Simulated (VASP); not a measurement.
# SmNbS3 (Pm-3m) in VASP: notebook

The runs below take SmNbS3 through single point, relaxation of cell and atoms, with PBE.

All numbers are computed with VASP 6.6.1; they aren't measurements. Logs are shortened: lines on timing, memory, paths and dates and some standing lists are left out, and cuts for length are marked.

### 1 The cell of the first run

Symmetry: Pm-3m, No. 221, cubic system. The conventional cell has a = 4.948 Å, b = 4.948 Å, c = 4.948 Å, α = 90.00°, β = 90.00°, γ = 90.00°. Within 3.3 Å of Sm (site symmetry m-3m) lie 6 S at 2.47 Å. Within 4.6 Å of Nb (site symmetry m-3m) lie 12 S at 3.50 Å and 8 Sm at 4.29 Å. S (site symmetry 4/mmm) has 2 Sm at 2.47 Å within 3.3 Å.

The cell was built from a structure type or drawn by symmetry, and may not be a known phase.

### 2 Single point, PBE

INCAR reads:

```
  PREC = Accurate
  ENCUT = 500
  EDIFF = 1E-6
  ISMEAR = 0
  SIGMA = 0.1
  LREAL = False
  LASPH = True
  NELM = 200
  ALGO = Normal
  ISIF = 2
  LWAVE = False
  LCHARG = False
  GGA = PE
  NBANDS = 29
  GGA_COMPAT = False
  LMAXMIX = 6
```

KPOINTS reads:

```
regular mesh
0
Gamma
  4 4 4
```

POSCAR reads:

```
SmNbS3
1.0
    4.9484067900      0.0000000000      0.0000000000
    0.0000000000      4.9484067900      0.0000000000
    0.0000000000      0.0000000000      4.9484067900
Sm Nb S
1 1 3
Direct
    0.5000000000      0.5000000000      0.5000000000
    0.0000000000      0.0000000000      0.0000000000
    0.0000000000      0.5000000000      0.5000000000
    0.5000000000      0.0000000000      0.5000000000
    0.5000000000      0.5000000000      0.0000000000
```

Potentials or basis: VASP PAW PBE potentials, release 64 (Sm_3, Nb_sv, S), 4f in core.

Started as:

```console
> cat potpaw_PBE.64/Sm_3/POTCAR potpaw_PBE.64/Nb_sv/POTCAR potpaw_PBE.64/S/POTCAR > POTCAR
> mpirun -np 1 vasp_std > vasp.out
```

OUTCAR:

```text
PREC = Accurate
   ENCUT = 500
   EDIFF = 1E-6
   ISMEAR = 0
   LREAL = False
   LASPH = True
   NELM = 200
   ISIF = 2
   GGA = PE

 ion  position               nearest neighbor table
   1  0.500  0.500  0.500-   3 2.47   4 2.47   5 2.47   5 2.47   4 2.47   3 2.47
   2  0.000  0.000  0.000-
   3  0.000  0.500  0.500-   1 2.47   1 2.47
   4  0.500  0.000  0.500-   1 2.47   1 2.47
   5  0.500  0.500  0.000-   1 2.47   1 2.47

  LATTYP: Found a simple cubic cell.
 ALAT       =     4.9484067900

  Lattice vectors:

 A1 = (   4.9484067900,   0.0000000000,   0.0000000000)
 A2 = (   0.0000000000,   4.9484067900,   0.0000000000)
 A3 = (   0.0000000000,   0.0000000000,   4.9484067900)

Analysis of symmetry for initial positions (statically):
=====================================================================
 Subroutine PRICEL returns:
 Original cell was already a primitive cell.

 Routine SETGRP: Setting up the symmetry group for a
 simple cubic supercell.

 Subroutine GETGRP returns: Found 48 space group operations
 (whereof 48 operations were pure point group operations)
 out of a pool of 48 trial point group operations.

The static configuration has the point symmetry O_h .

Analysis of symmetry for dynamics (positions and initial velocities):
=====================================================================
 Subroutine PRICEL returns:
 Original cell was already a primitive cell.

 Routine SETGRP: Setting up the symmetry group for a
 simple cubic supercell.

 Subroutine GETGRP returns: Found 48 space group operations
 (whereof 48 operations were pure point group operations)
 out of a pool of 48 trial point group operations.

The dynamic configuration has the point symmetry O_h .

 Subroutine INISYM returns: Found 48 space group operations
 (whereof 48 operations are pure point group operations),
 and found     1 'primitive' translations

----------------------------------------------------------------------------------------

                                     Primitive cell

  volume of cell :     121.1703

  direct lattice vectors                    reciprocal lattice vectors
     4.948406790  0.000000000  0.000000000     0.202085245  0.000000000  0.000000000
     0.000000000  4.948406790  0.000000000     0.000000000  0.202085245  0.000000000
     0.000000000  0.000000000  4.948406790     0.000000000  0.000000000  0.202085245

  length of vectors
     4.948406790  4.948406790  4.948406790     0.202085245  0.202085245  0.202085245

  position of ions in fractional coordinates (direct lattice)
     0.500000000  0.500000000  0.500000000
     0.000000000  0.000000000  0.000000000
     0.000000000  0.500000000  0.500000000
     0.500000000  0.000000000  0.500000000
     0.500000000  0.500000000  0.000000000

  ion indices of the primitive-cell ions
   primitive index   ion index
                 1           1
                 2           2
                 3           3
                 4           4
                 5           5

----------------------------------------------------------------------------------------

 KPOINTS: regular mesh

Automatic generation of k-mesh.
 Grid dimensions read from file:
 generate k-points for:    4    4    4

 Generating k-lattice:

  Cartesian coordinates                     Fractional coordinates (reciprocal lattice)
     0.050521311  0.000000000  0.000000000     0.250000000  0.000000000  0.000000000
     0.000000000  0.050521311  0.000000000     0.000000000  0.250000000  0.000000000
     0.000000000  0.000000000  0.050521311     0.000000000  0.000000000  0.250000000

  Length of vectors
     0.050521311  0.050521311  0.050521311

  Shift w.r.t. Gamma in fractional coordinates (k-lattice)
     0.000000000  0.000000000  0.000000000

 Subroutine IBZKPT returns following result:
 ===========================================

 Found     10 irreducible k-points:

 Following reciprocal coordinates:
            Coordinates               Weight
  0.000000  0.000000  0.000000      1.000000
  0.250000  0.000000  0.000000      6.000000
  0.500000  0.000000  0.000000      3.000000
  0.250000  0.250000  0.000000     12.000000
  0.500000  0.250000  0.000000     12.000000
  0.500000  0.500000  0.000000      3.000000
  0.250000  0.250000  0.250000      8.000000
  0.500000  0.250000  0.250000     12.000000
  0.500000  0.500000  0.250000      6.000000
  0.500000  0.500000  0.500000      1.000000
   k-points           NKPTS =     10   k-points in BZ     NKDIM =     10   number of bands    NBANDS=     29
   number of dos      NEDOS =    301   number of ions     NIONS =      5
   total plane-waves  NPLWV =  46656
   dimension x,y,z NGX =    36 NGY =   36 NGZ =   36
   dimension x,y,z NGXF=    72 NGYF=   72 NGZF=   72
   ions per type =               1   1   3
   NGX,Y,Z   is equivalent  to a cutoff of  12.09, 12.09, 12.09 a.u.
   NGXF,Y,Z  is equivalent  to a cutoff of  24.19, 24.19, 24.19 a.u.
 SYSTEM =  unknown system
   PREC   = accura    normal or accurate (medium, high low for compatibility)
   ISTART =      0    job   : 0-new  1-cont  2-samecut
   ICHARG =      2    charge: 1-file 2-atom 10-const
   ISPIN  =      1    spin polarized calculation?
   LNONCOLLINEAR =      F non collinear calculations
   LSORBIT =      F    spin-orbit coupling
   LASPH  =      T    aspherical Exc in radial PAW
   ENCUT  =  500.0 eV  36.75 Ry    6.06 a.u.   9.02  9.02  9.02*2*pi/ulx,y,z
   NELM   =    200;   NELMIN=  2; NELMDL= -5     # of ELM steps
   EDIFF  = 0.1E-05   stopping-criterion for ELM
   LREAL  =      F    real-space projection
   EDIFFG = 0.1E-04   stopping-criterion for IOM
   NSW    =      0    number of steps for IOM
   IBRION =     -1    ionic relax: 0-MD 1-quasi-New 2-CG
   NFREE  =      0    steps in history (QN), initial steepest desc. (CG)
   ISIF   =      2    stress and relaxation
   ISYM   =      2    0-nonsym 1-usesym 2-fastsym
   POTIM  = 0.5000    time-step for ionic-motion
   TEBEG  =    0.0;   TEEND  =   0.0 temperature during run
   PSTRESS=    0.0 pullay stress
   NELECT =      42.0000    total number of electrons
   NUPDOWN=      -1.0000    fix difference up-down
   EMIN   =  10.00;   EMAX   =-10.00  energy-range for DOS
   EFERMI =   0.00;   METHOD = LEGACY
   ISMEAR =     0;   SIGMA  =   0.10  broadening in eV -4-tet -1-fermi 0-gaus
   EFERMI_NEDOS =   21; number of points for ismear=-14 and -15
   IALGO  =     38    algorithm
   IMIX   =      4    mixing-type and parameters
     AMIX     =   0.40;   BMIX     =  1.00
     AMIX_MAG =   1.60;   BMIX_MAG =  1.00
  volume/ion in A,a.u.               =      24.23       163.54
  Fermi-wavevector in a.u.,A,eV,Ry     =   1.149986  2.173158 17.993265  1.322468
  Thomas-Fermi vector in A             =   2.286652
   LORBIT       =      0    0 simple, 1 ext, 2 COOP (PROOUT), +10 PAW based schemes
   GGA     = PE    functional components
   LHFCALC =     F    Hartree Fock is set to
   AEXX    =    0.0000 exact exchange contribution
   IVDW    =     0    specifies the selected vdW correction
   LEPSILON=     F    determine dielectric tensor
   LRPA    =     F    only Hartree local field effects (RPA)
 non-spin polarized calculation
 Gauss-broadening in eV      SIGMA  =   0.10
  energy-cutoff  :      500.00
  volume of cell :      121.17
 maximum number of plane-waves:      3112
   NGX = 19   NGY = 19   NGZ = 19

 number of electron      41.9999992 magnetization

 Free energy of the ion-electron system (eV)
  ---------------------------------------------------
  ext. energy  EPLUGINS =         0.00000000
  ---------------------------------------------------
  free energy    TOTEN  =       -24.94641859 eV

  energy without entropy =      -24.89146414  energy(sigma->0) =      -24.91894137

 E-fermi :   4.2663     XC(G=0):  -9.7109

 val. band max:        4.2618803463   @ k =   0.5000   0.2500   0.2500
 cond. band min:       4.2688959630   @ k =   0.5000   0.0000   0.0000
 fundamental gap:      0.0070156167
 Fermi energy:         4.2662524893

 k-point     1 :       0.0000    0.0000    0.0000
  band No.  band energies     occupation
      1     -52.1595      2.00000
      2     -34.6903      2.00000
      3     -28.1362      2.00000
      4     -28.1362      2.00000
      5     -28.1362      2.00000
      6     -14.6876      2.00000
[... 21 lines left out ...]
     28       6.6808      0.00000
     29       6.6808      0.00000

 k-point     2 :       0.2500    0.0000    0.0000
  band No.  band energies     occupation
      1     -52.1595      2.00000
      2     -34.6892      2.00000
      3     -28.1369      2.00000
      4     -28.1361      2.00000
      5     -28.1361      2.00000
      6     -14.8283      2.00000
[... 21 lines left out ...]
     28       7.8034      0.00000
     29       7.8034      0.00000

 k-point     3 :       0.5000    0.0000    0.0000
  band No.  band energies     occupation
      1     -52.1595      2.00000
      2     -34.6881      2.00000
      3     -28.1375      2.00000
      4     -28.1361      2.00000
      5     -28.1361      2.00000
      6     -14.9578      2.00000
[... 21 lines left out ...]
     28       7.8991      0.00000
     29       9.1472      0.00000

 k-point     4 :       0.2500    0.2500    0.0000
  band No.  band energies     occupation
      1     -52.1594      2.00000
      2     -34.6881      2.00000
      3     -28.1368      2.00000
      4     -28.1368      2.00000
      5     -28.1361      2.00000
      6     -14.8263      2.00000
[... 149 lines left out ...]
     28       8.8051      0.00000
     29       9.7541      0.00000

 k-point     9 :       0.5000    0.5000    0.2500
  band No.  band energies     occupation
      1     -52.1594      2.00000
      2     -34.6847      2.00000
      3     -28.1373      2.00000
      4     -28.1373      2.00000
      5     -28.1366      2.00000
      6     -14.9465      2.00000
[... 21 lines left out ...]
     28       9.2594      0.00000
     29      10.1002      0.00000

 k-point    10 :       0.5000    0.5000    0.5000
  band No.  band energies     occupation
      1     -52.1594      2.00000
      2     -34.6836      2.00000
      3     -28.1373      2.00000
      4     -28.1373      2.00000
      5     -28.1373      2.00000
      6     -14.9433      2.00000
[... 21 lines left out ...]
     28      10.3895      0.00000
     29      10.3895      0.00000

------------------------ aborting loop because EDIFF is reached ----------------------------------------

  FORCE on cell =-STRESS in cart. coord.  units (eV):
  Direction    XX          YY          ZZ          XY          YZ          ZX
  --------------------------------------------------------------------------------------
  -------------------------------------------------------------------------------------
  Total        8.0941925      8.0941925      8.0941925     -0.0000000      0.0000000      0.0000000
  in kB      107.0256628    107.0256628    107.0256628     -0.0000000      0.0000000      0.0000000
  external PRESSURE =     107.0256628 kB  Pullay stress =       0.0000000 kB

 VOLUME and BASIS-vectors are now :
 -----------------------------------------------------------------------------
  energy-cutoff  :      500.00
  volume of cell :      121.17
      direct lattice vectors                 reciprocal lattice vectors
     4.948406790  0.000000000  0.000000000     0.202085245  0.000000000  0.000000000
     0.000000000  4.948406790  0.000000000     0.000000000  0.202085245  0.000000000
     0.000000000  0.000000000  4.948406790     0.000000000  0.000000000  0.202085245

 POSITION                                       TOTAL-FORCE (eV/Angst)
 -----------------------------------------------------------------------------------
      2.47420      2.47420      2.47420         0.000000      0.000000      0.000000
      0.00000      0.00000      0.00000         0.000000      0.000000      0.000000
      0.00000      2.47420      2.47420         0.000000      0.000000      0.000000
      2.47420      0.00000      2.47420         0.000000      0.000000      0.000000
      2.47420      2.47420      0.00000         0.000000      0.000000      0.000000
 -----------------------------------------------------------------------------------
    total drift:                                0.000000      0.000000      0.000000

  FREE ENERGIE OF THE ION-ELECTRON SYSTEM (eV)
  ---------------------------------------------------
  free  energy   TOTEN  =       -24.9464185910 eV

  energy  without entropy=      -24.8914641410  energy(sigma->0) =      -24.91894137
```

Run time: 28 s. Hardware: 1 thread of Intel Xeon Platinum 8488C (Sapphire Rapids), shared host; peak memory 0.22 GiB.

Results:

```yaml
Free_energy: -24.9464 eV
Pressure: 10.7 GPa
Band_gap_on_the_k_mesh: zero (bands 21 and 22 overlap by 0.45 eV)
```

Levels at points of the mesh, in eV from the Fermi level:
```csv
k point,band 18,band 19,band 20,band 21,band 22,band 23,band 24,band 25
"(0.00, 0.00, 0.00)",-0.43,-0.43,-0.36,-0.36,-0.36,0.05,0.05,0.05
"(0.50, 0.00, 0.00)",-2.49,-0.18,-0.14,-0.14,0.00,0.77,0.90,0.90
"(0.50, 0.50, 0.00)",-2.33,-0.73,-0.48,-0.01,0.10,0.75,0.76,0.76
"(0.50, 0.50, 0.50)",-0.21,-0.21,-0.21,-0.08,-0.08,-0.08,0.09,0.09
```

Caveat: the cell stands under pressure; spin-orbit coupling is left out, which moves the levels of the heavy elements; the 4f electrons are frozen in the core, so they carry no moment and show no levels; the run has no spin polarisation. Spin polarisation is off, so any magnetic state and its effect on volume and gap are missing.

### 3 Single point, PBE, collinear spin

INCAR reads:

```
ALGO = Normal
EDIFF = 1E-6
ENCUT = 500
GGA = PE
GGA_COMPAT = False
ISIF = 2
ISMEAR = 0
ISPIN = 2
LASPH = True
LCHARG = False
LMAXMIX = 6
LORBIT = 11
LREAL = False
LWAVE = False
MAGMOM = -0.01 2.82 -0.25 -0.25 -0.25
NBANDS = 33
NELM = 200
PREC = Accurate
SIGMA = 0.1
```

KPOINTS reads:

```
k-points
0
Gamma
  4 4 4
```

POSCAR is that of step 2.

Potentials or basis: VASP PAW PBE potentials, release 64 (Sm_3, Nb_sv, S), 4f in core.

Started as:

```console
> cat potpaw_PBE.64/Sm_3/POTCAR potpaw_PBE.64/Nb_sv/POTCAR potpaw_PBE.64/S/POTCAR > POTCAR
> mpirun -np 1 vasp_std > vasp.out
```

Run time: 67 s. Hardware: 1 thread of Intel Xeon Platinum 8488C (Sapphire Rapids), shared host; peak memory 0.27 GiB.

The run converged. Its results:

```
Free energy                                           : -25.7004 eV
Pressure                                              : 12.1 GPa
Band gap on the k mesh                                : zero (filled and empty bands overlap)
Net moment                                            : 2.04 μB per cell
Site moments                                          : Sm +0.00; Nb +2.20; S -0.21 μB
Valence electrons inside the program's atomic spheres : Sm 9.65; Nb 10.39; S 3.77
```

Levels at points of the mesh, in eV from the Fermi level:
Spin up:
```tsv
k point	band 18	band 19	band 20	band 21	band 22	band 23	band 24	band 25	band 26	band 27
(0.00, 0.00, 0.00)	-0.89	-0.89	-0.69	-0.69	-0.69	0.14	0.20	0.20	0.20	2.43
(0.50, 0.00, 0.00)	-2.50	-0.54	-0.49	-0.01	-0.01	0.51	0.70	0.70	2.17	3.16
(0.50, 0.50, 0.00)	-2.16	-0.87	-0.49	-0.35	-0.26	0.49	0.49	0.63	2.49	4.31
(0.50, 0.50, 0.50)	-0.44	-0.44	-0.44	-0.42	-0.42	0.04	0.04	0.04	0.14	6.04
```
Spin down:
```tsv
k point	band 17	band 18	band 19	band 20	band 21	band 22	band 23	band 24
(0.00, 0.00, 0.00)	-1.53	-0.03	-0.03	-0.03	0.80	0.80	0.80	1.07
(0.50, 0.00, 0.00)	-2.43	-2.26	-0.20	-0.20	1.23	1.67	2.12	2.13
(0.50, 0.50, 0.00)	-2.33	-2.33	-0.54	-0.49	1.52	1.60	2.09	2.09
(0.50, 0.50, 0.50)	-3.59	-0.31	-0.31	-0.31	1.31	1.31	1.31	1.34
```

Caveat: the magnetic or orbital state may not be the lowest; the cell stands under pressure; spin-orbit coupling is left out, which moves the levels of the heavy elements; the 4f electrons are frozen in the core, so they carry no moment and show no levels.

[end of part 1 of 2]
